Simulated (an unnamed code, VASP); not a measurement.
**SnO2 in VASP and in the unnamed code**

```
CELL_PARAMETERS angstrom
4.48787 0.00000 0.00000
0.00000 5.58121 0.00000
0.00000 0.00000 4.96524
ATOMIC_POSITIONS crystal
Sn 0.50000 0.66734 0.75000
Sn 0.00000 0.83266 0.25000
Sn 0.50000 0.33266 0.25000
Sn 0.00000 0.16734 0.75000
O 0.73093 0.60502 0.07769
O 0.23093 0.89498 0.92231
O 0.76907 0.89498 0.57769
O 0.26907 0.60502 0.42231
O 0.73093 0.39498 0.57769
O 0.23093 0.10502 0.42231
O 0.76907 0.10502 0.07769
O 0.26907 0.39498 0.92231
```

Change from the starting cell: volume 10.364 Å^3 an atom, stretch along b over the lengths across it, relative to the relaxed cell 1.0271.

Alike in both runs: task single point; functional LDA; k mesh 6 × 6 × 6; occupations gaussian, width 0.05 eV; no spin polarisation.

|  | VASP | unnamed code |
| --- | --- | --- |
| version | VASP 6.6.1 | unnamed code |
| potentials or method | VASP PAW LDA potentials, release 64 (Sn_d, O), cutoff 520 eV | scalar-relativistic, plane waves, PAW |
| valence electrons in the cell | 104 | 104 |

```tsv
	VASP	unnamed code	unnamed code less VASP
gap on the k mesh at the Fermi level (eV)	2.98	2.94	-0.037
least direct gap on the mesh (eV)	2.98	2.94	-0.037
rms of the force components (eV/Å)	0.341	0.318	-0.0223
```

LDA's correlation is that of Perdew and Zunger in VASP and of Perdew and Wang (1992) in the unnamed code. Atom by atom the forces differ by 0.023 eV/Å (rms over components).

Cost of the runs:

- unnamed code: 23 s of wall time on 4 threads of an Arm Neoverse N1, started by `dft run input.yaml --threads 4 --pin off --max-ram 8192MiB --backend cpu --events-out ev --progress --plain --runs-dir out`.

Each run was timed once on a shared host, so it is rough. A time includes anything else that the run computed. The unnamed code was a development build.
